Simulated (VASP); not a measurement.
Write the native input for VASP 6.6.1 that does the following.

- Task: single point
- Functional: PBEsol
- Potentials or basis: VASP PAW PBE potentials, release 64 (Mg, S)
- Cutoff: 600 eV
- k mesh: 6 × 6 × 6
- Occupations: gaussian, width 0.02 eV
- Spin: no spin polarisation
- Dipole correction: no
- Further INCAR settings: ALGO = Normal; EDIFF = 1e-06; NBANDS = 11

The structure of MgS lies in POSCAR:

```
MgS
1.0
   -0.0276395738      2.5894825665      2.5894825665
    2.5894825665     -0.0276395738      2.5894825665
    2.5894825665      2.5894825665     -0.0276395738
Mg S
1 1
Direct
    0.0000000000      0.0000000000      0.0000000000
    0.5000000000      0.5000000000      0.5000000000
```

This cell differs from its parent crystal: strained cell.

The input as run:

INCAR

```
SYSTEM = MgS
PREC = Accurate
ENCUT = 600
EDIFF = 1E-6
ISMEAR = 0
SIGMA = 0.02
LREAL = .FALSE.
LASPH = .TRUE.
NELM = 120
ALGO = Normal
ISIF = 2
LWAVE = .FALSE.
LCHARG = .FALSE.
GGA = PS
NBANDS = 11
GGA_COMPAT = .FALSE.
```

KPOINTS

```
regular mesh
0
G
  6 6 6
  0 0 0
```

Potentials or basis: VASP PAW PBE potentials, release 64 (Mg, S).

Run with:

```bash
$ cat potpaw_PBE.64/Mg/POTCAR potpaw_PBE.64/S/POTCAR > POTCAR
$ mpirun -np 1 vasp_std > vasp.out
```

It gave:

| Item | Value |
| --- | --- |
| Pressure | -1.2 GPa |
| Band gap on the k mesh | 2.60 eV (least direct gap 3.48 eV) |

Caveat: the cell differs from its parent crystal (strained cell); the PAW data sets were made with another functional, which shifts forces and pressure a little.

Run time: 12 s on 1 thread of Intel(R) Xeon(R) Processor (Emerald Rapids), with other jobs on the host, peak memory 0.17 GiB.
